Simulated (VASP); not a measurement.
# ReC3 (P6_3/mmc) in VASP: a series of runs

ReC3 is run at these levels: PBE; tasks: single point.

Everything below comes from runs of VASP 6.6.1. Logs are shortened: lines on timing, memory, paths and dates and some standing lists are left out, and cuts for length are marked.

## 1. The cell of the first run

It takes space group P6_3/mmc (No. 194, hexagonal). Conventional cell: a = 4.406 Å, b = 4.406 Å, c = 4.311 Å, α = 90.00°, β = 90.00°, γ = 120.00°. Re (site symmetry -6m2) has 12 C at 2.24 to 2.33 Å within 3.0 Å. Within 2.1 Å of C (site symmetry mm2) lie 2 C at 1.55 Å.

## 2. Single point, PBE

The input, INCAR:

```
SYSTEM = ReC3
  PREC = Accurate
  ENCUT = 600
  EDIFF = 1E-6
  ISMEAR = 0
  SIGMA = 0.1
  LREAL = .False.
  LASPH = .True.
  NELM = 120
  ALGO = Normal
  ISIF = 2
  LWAVE = .False.
  LCHARG = .False.
  GGA = PE
  NBANDS = 29
  GGA_COMPAT = .False.
```

The input, KPOINTS:

```
regular mesh
0
Gamma
  6 6 6
  0 0 0
```

The input, POSCAR:

```
ReC3
1.0
    0.0000000000      0.0000000000      4.3112806289
    4.4062781218      0.0000000000      0.0000000000
   -2.2031390609      3.8159487896      0.0000000000
Re C
2 6
Direct
    0.2500000000      0.3333333333      0.6666666667
    0.7500000000      0.6666666667      0.3333333333
    0.2500000000      0.7836622687      0.5673245374
    0.7500000000      0.2163377313      0.7836622687
    0.2500000000      0.4326754626      0.2163377313
    0.7500000000      0.2163377313      0.4326754626
    0.2500000000      0.7836622687      0.2163377313
    0.7500000000      0.5673245374      0.7836622687
```

Potentials or basis: VASP PAW PBE potentials, release 64 (Re, C).

Command:

```
$ cat potpaw_PBE.64/Re/POTCAR potpaw_PBE.64/C/POTCAR > POTCAR
$ mpirun -np 1 vasp_std > vasp.out
```

OUTCAR:

```text
SYSTEM = ReC3
   PREC = Accurate
   ENCUT = 600
   EDIFF = 1E-6
   ISMEAR = 0
   LREAL = .False.
   LASPH = .True.
   NELM = 120
   ISIF = 2
   GGA = PE

 ion  position               nearest neighbor table
   1  0.250  0.333  0.667-   5 2.24   3 2.24   7 2.24   7 2.24   5 2.24   3 2.24   4 2.33   4 2.33
                             6 2.33   6 2.33   8 2.33   8 2.33   2 3.33   2 3.33   2 3.33   2 3.33
   2  0.750  0.667  0.333-   8 2.24   6 2.24   4 2.24   4 2.24   8 2.24   6 2.24   7 2.33   7 2.33
                             3 2.33   3 2.33   5 2.33   5 2.33   1 3.33   1 3.33   1 3.33   1 3.33
   3  0.250  0.784  0.567-   5 1.55   7 1.55   1 2.24   1 2.24   2 2.33   2 2.33
   4  0.750  0.216  0.784-   6 1.55   8 1.55   2 2.24   2 2.24   1 2.33   1 2.33
   5  0.250  0.433  0.216-   3 1.55   7 1.55   1 2.24   1 2.24   2 2.33   2 2.33
   6  0.750  0.216  0.433-   4 1.55   8 1.55   2 2.24   2 2.24   1 2.33   1 2.33
   7  0.250  0.784  0.216-   3 1.55   5 1.55   1 2.24   1 2.24   2 2.33   2 2.33
   8  0.750  0.567  0.784-   6 1.55   4 1.55   2 2.24   2 2.24   1 2.33   1 2.33

  LATTYP: Found a hexagonal cell.
 ALAT       =     4.4062781218
 C/A-ratio  =     0.9784404229

  Lattice vectors:

 A1 = (   4.4062781218,   0.0000000000,   0.0000000000)
 A2 = (  -2.2031390609,   3.8159487896,   0.0000000000)
 A3 = (   0.0000000000,   0.0000000000,   4.3112806289)

Analysis of symmetry for initial positions (statically):
=====================================================================
 Subroutine PRICEL returns:
 Original cell was already a primitive cell.

 Routine SETGRP: Setting up the symmetry group for a
 hexagonal supercell.

 Subroutine GETGRP returns: Found 24 space group operations
 (whereof 12 operations were pure point group operations)
 out of a pool of 24 trial point group operations.

The static configuration has the point symmetry D_3d.
 The point group associated with its full space group is D_6h.

Analysis of symmetry for dynamics (positions and initial velocities):
=====================================================================
 Subroutine PRICEL returns:
 Original cell was already a primitive cell.

 Routine SETGRP: Setting up the symmetry group for a
 hexagonal supercell.

 Subroutine GETGRP returns: Found 24 space group operations
 (whereof 12 operations were pure point group operations)
 out of a pool of 24 trial point group operations.

The dynamic configuration has the point symmetry D_3d.
 The point group associated with its full space group is D_6h.

[... 117 lines left out ...]
   ISYM   =      2    0-nonsym 1-usesym 2-fastsym
   POTIM  = 0.5000    time-step for ionic-motion
   TEBEG  =    0.0;   TEEND  =   0.0 temperature during run
   PSTRESS=    0.0 pullay stress
   NELECT =      38.0000    total number of electrons
   NUPDOWN=      -1.0000    fix difference up-down
   EMIN   =  10.00;   EMAX   =-10.00  energy-range for DOS
   EFERMI =   0.00;   METHOD = LEGACY
   ISMEAR =     0;   SIGMA  =   0.10  broadening in eV -4-tet -1-fermi 0-gaus
   EFERMI_NEDOS =   21; number of points for ismear=-14 and -15
   IALGO  =     38    algorithm
   IMIX   =      4    mixing-type and parameters
     AMIX     =   0.40;   BMIX     =  1.00
     AMIX_MAG =   1.60;   BMIX_MAG =  1.00
  volume/ion in A,a.u.               =       9.06        61.15
  Fermi-wavevector in a.u.,A,eV,Ry     =   1.320006  2.494449 23.706994  1.742415
  Thomas-Fermi vector in A             =   2.449863
   LORBIT       =      0    0 simple, 1 ext, 2 COOP (PROOUT), +10 PAW based schemes
   GGA     = PE    functional components
   LHFCALC =     F    Hartree Fock is set to
   AEXX    =    0.0000 exact exchange contribution
   IVDW    =     0    specifies the selected vdW correction
   LEPSILON=     F    determine dielectric tensor
   LRPA    =     F    only Hartree local field effects (RPA)
 non-spin polarized calculation
 Gauss-broadening in eV      SIGMA  =   0.10
  energy-cutoff  :      600.00
  volume of cell :       72.49
 maximum number of plane-waves:      2453
 NGX is ok and might be reduce to    36

 number of electron      37.9999999 magnetization

 Free energy of the ion-electron system (eV)
  ---------------------------------------------------
  ext. energy  EPLUGINS =         0.00000000
  ---------------------------------------------------
  free energy    TOTEN  =       -65.10126548 eV

  energy without entropy =      -65.09290167  energy(sigma->0) =      -65.09708358

 E-fermi :   8.0296     XC(G=0): -12.6757

 val. band max:        8.0052149556   @ k =   0.5000   0.1667   0.1667
 cond. band min:       8.0974559132   @ k =   0.0000   0.1667   0.1667
 fundamental gap:      0.0922409576
 Fermi energy:         8.0295504587

 k-point     1 :       0.0000    0.0000    0.0000
  band No.  band energies     occupation
      1     -12.3773      2.00000
      2     -11.1987      2.00000
      3      -2.8013      2.00000
      4      -2.8013      2.00000
      5      -1.9953      2.00000
      6      -1.9953      2.00000
[... 757 lines left out ...]
     28      11.2494      0.00000
     29      15.6256      0.00000

 [... further k-points ...]

------------------------ aborting loop because EDIFF is reached ----------------------------------------

  FORCE on cell =-STRESS in cart. coord.  units (eV):
  Direction    XX          YY          ZZ          XY          YZ          ZX
  --------------------------------------------------------------------------------------
  -------------------------------------------------------------------------------------
  Total        0.3324019      0.3324019      1.7303822      0.0000000      0.0000000      0.0000000
  in kB        7.3467170      7.3467170     38.2447548      0.0000000      0.0000000      0.0000000
  external PRESSURE =      17.6460629 kB  Pullay stress =       0.0000000 kB

 VOLUME and BASIS-vectors are now :
 -----------------------------------------------------------------------------
  energy-cutoff  :      600.00
  volume of cell :       72.49
      direct lattice vectors                 reciprocal lattice vectors
     0.000000000  0.000000000  4.311280629     0.000000000  0.000000000  0.231949642
     4.406278122  0.000000000  0.000000000     0.226948906  0.131029012  0.000000000
    -2.203139061  3.815948790  0.000000000     0.000000000  0.262058024  0.000000000

 POSITION                                       TOTAL-FORCE (eV/Angst)
 -----------------------------------------------------------------------------------
     -0.00000      2.54397      1.07782         0.000000      0.000000      0.000000
      2.20314      1.27198      3.23346        -0.000000      0.000000      0.000000
      2.20314      2.16488      1.07782         0.000000     -0.068002      0.000000
     -0.77327      2.99042      3.23346         0.058891     -0.034001      0.000000
      1.42987      0.82553      1.07782         0.058891      0.034001     -0.000000
      0.00000      1.65107      3.23346         0.000000      0.068002     -0.000000
      2.97641      0.82553      1.07782        -0.058891      0.034001      0.000000
      0.77327      2.99042      3.23346        -0.058891     -0.034001      0.000000
 -----------------------------------------------------------------------------------
    total drift:                                0.000000     -0.000000      0.000000

  FREE ENERGIE OF THE ION-ELECTRON SYSTEM (eV)
  ---------------------------------------------------
  free  energy   TOTEN  =       -65.1012654836 eV

  energy  without entropy=      -65.0929016735  energy(sigma->0) =      -65.09708358
```

OSZICAR:

```text
N       E                     dE             d eps       ncg     rms          rms(c)
DAV:   1     0.162560667897E+03    0.16256E+03   -0.20491E+04  3232   0.160E+03
DAV:   2    -0.601840370241E+02   -0.22274E+03   -0.21050E+03  3024   0.406E+02
DAV:   3    -0.749176152644E+02   -0.14734E+02   -0.14111E+02  3128   0.977E+01
DAV:   4    -0.754033414530E+02   -0.48573E+00   -0.47064E+00  2984   0.134E+01
DAV:   5    -0.754186284191E+02   -0.15287E-01   -0.14944E-01  2920   0.288E+00    0.608E+01
DAV:   6    -0.695947839510E+02    0.58238E+01   -0.10975E+02  3136   0.136E+02    0.139E+01
DAV:   7    -0.651699800568E+02    0.44248E+01   -0.19972E+01  3184   0.102E+02    0.191E+01
DAV:   8    -0.651974816942E+02   -0.27502E-01   -0.15300E+00  2576   0.716E+00    0.271E+00
DAV:   9    -0.650998943691E+02    0.97587E-01   -0.31337E-01  3107   0.100E+01    0.456E-01
DAV:  10    -0.651012490569E+02   -0.13547E-02   -0.21503E-02  2672   0.948E-01    0.197E-01
DAV:  11    -0.651012542261E+02   -0.51692E-05   -0.49912E-04  2753   0.295E-01    0.482E-02
DAV:  12    -0.651012646512E+02   -0.10425E-04   -0.17202E-04  3032   0.111E-01    0.155E-02
DAV:  13    -0.651012641954E+02    0.45576E-06   -0.14339E-05  2140   0.605E-02    0.692E-03
DAV:  14    -0.651012652763E+02   -0.10809E-05   -0.41726E-06  1672   0.225E-02    0.140E-02
DAV:  15    -0.651012654836E+02   -0.20728E-06   -0.42125E-07  1270   0.180E-02
   1 F= -.65101265E+02 E0= -.65097084E+02  d E =-.836381E-02
```

stdout:

```text
POSCAR found type information on POSCAR ReC
 POSCAR found :  2 types and       8 ions
 scaLAPACK will be used
 LDA part: xc-table for (Slater+PW92), standard interpolation
 POSCAR, INCAR and KPOINTS ok, starting setup
 FFT: planning ... GRIDC
 FFT: planning ... GRID_SOFT
 FFT: planning ... GRID
 WAVECAR not read
 entering main loop
```

Run time: 2.9 min. Hardware: 1 thread of Intel Xeon (Emerald Rapids), shared host; peak memory 0.23 GiB.

What came out:

```
Free energy            : -65.1013 eV
Pressure               : 1.8 GPa
Largest force          : 0.068 eV/Å
Band gap on the k mesh : zero (bands 19 and 20 overlap by 2.36 eV)
```

Forces on the atoms (eV/Å):
```
Re   0.000  0.000  0.000
Re   0.000  0.000  0.000
C    0.000 -0.068  0.000
C    0.059 -0.034  0.000
C    0.059  0.034  0.000
C    0.000  0.068  0.000
C   -0.059  0.034  0.000
C   -0.059 -0.034  0.000
```

Stress tensor (GPa, compression positive):
```
0.73 0.00 0.00
0.00 0.73 0.00
0.00 0.00 3.82
```

Levels at points of the mesh, in eV from the Fermi level:
```
           k point  band 17  band 18  band 19  band 20  band 21  band 22
(0.00, 0.00, 0.00)    -2.59    -2.59    -0.53     1.16     1.16     1.57
(0.50, 0.00, 0.00)    -1.20    -1.20     1.38     1.38     1.38     1.38
(0.00, 0.50, 0.00)    -1.65    -1.39    -0.91    -0.05     0.84     1.35
(0.50, 0.50, 0.00)    -0.89    -0.89    -0.34    -0.34     0.99     0.99
```

Caveat: spin-orbit coupling is left out, which moves the levels of the heavy elements.

## 3. Single point, PBE

This run uses another cell than the first one, of 9.40 Å³/atom.

The input, INCAR:

```
  PREC = Accurate
  ENCUT = 600
  EDIFF = 1E-6
  ISMEAR = 0
  SIGMA = 0.1
  LREAL = F
  LASPH = T
  NELM = 120
  ALGO = Normal
  ISIF = 2
  LWAVE = F
  LCHARG = F
  GGA = PE
  NBANDS = 29
  GGA_COMPAT = F
```

The input, KPOINTS:

```
regular mesh
0
Gamma
  6 6 6
```

The input, POSCAR:

```
ReC3
1.0
    4.7648272762      0.0000000000      0.0000000000
   -2.3824136381      4.1264614659      0.0000000000
    0.0000000000      0.0000000000      3.8245090654
Re C
2 6
Direct
    0.3333333333      0.6666666667      0.2500000000
    0.6666666667      0.3333333333      0.7500000000
    0.8330000000      0.6660000000      0.2500000000
    0.1670000000      0.8330000000      0.7500000000
    0.3340000000      0.1670000000      0.2500000000
    0.1670000000      0.3340000000      0.7500000000
    0.8330000000      0.1670000000      0.2500000000
    0.6660000000      0.8330000000      0.7500000000
```

Potentials or basis: VASP PAW PBE potentials, release 64 (Re, C).

Command:

```
$ cat potpaw_PBE.64/Re/POTCAR potpaw_PBE.64/C/POTCAR > POTCAR
$ mpirun -np 1 vasp_std > vasp.out
```

Wall time 70 s (1 thread of Intel Xeon (Emerald Rapids), shared host); peak memory 0.25 GiB.

The run converged. Its results:

| Item | Value |
| --- | --- |
| Free energy | -57.3014 eV |
| Pressure | -21.2 GPa |
| Largest force | 1.568 eV/Å |
| Band gap on the k mesh | zero (bands 19 and 20 overlap by 1.67 eV) |

Forces on the atoms (eV/Å):
```
Re   0.000  0.000  0.000
Re   0.000  0.000  0.000
C    0.000 -1.568  0.000
C    1.358 -0.784  0.000
C    1.358  0.784  0.000
C    0.000  1.568  0.000
C   -1.358  0.784  0.000
C   -1.358 -0.784  0.000
```

Stress tensor (GPa, compression positive):
```
-30.33   0.00   0.00
  0.00 -30.33   0.00
  0.00   0.00  -2.98
```

Levels at points of the mesh, in eV from the Fermi level:
| k point | band 16 | band 17 | band 18 | band 19 | band 20 | band 21 | band 22 | band 23 |
| --- | --- | --- | --- | --- | --- | --- | --- | --- |
| (0.00, 0.00, 0.00) | -2.05 | -2.05 | -0.68 | -0.68 | -0.17 | 0.46 | 1.56 | 1.56 |
| (0.50, 0.00, 0.00) | -1.46 | -0.46 | -0.42 | 0.05 | 0.20 | 0.30 | 0.64 | 0.85 |
| (0.00, 0.00, 0.50) | -0.14 | -0.14 | -0.14 | 1.17 | 1.17 | 1.17 | 1.17 | 1.47 |
| (0.50, 0.00, 0.50) | -2.10 | -1.11 | -1.11 | 0.19 | 0.19 | 0.46 | 0.46 | 1.57 |

Caveat: the stress differs along the axes, from -30 to -3 GPa; spin-orbit coupling is left out, which moves the levels of the heavy elements; forces of over 1 eV/Å act on the atoms, so gaps and moduli don't describe the material at rest.

The gap in the log of VASP goes by the Fermi energy; the results here count the filled bands.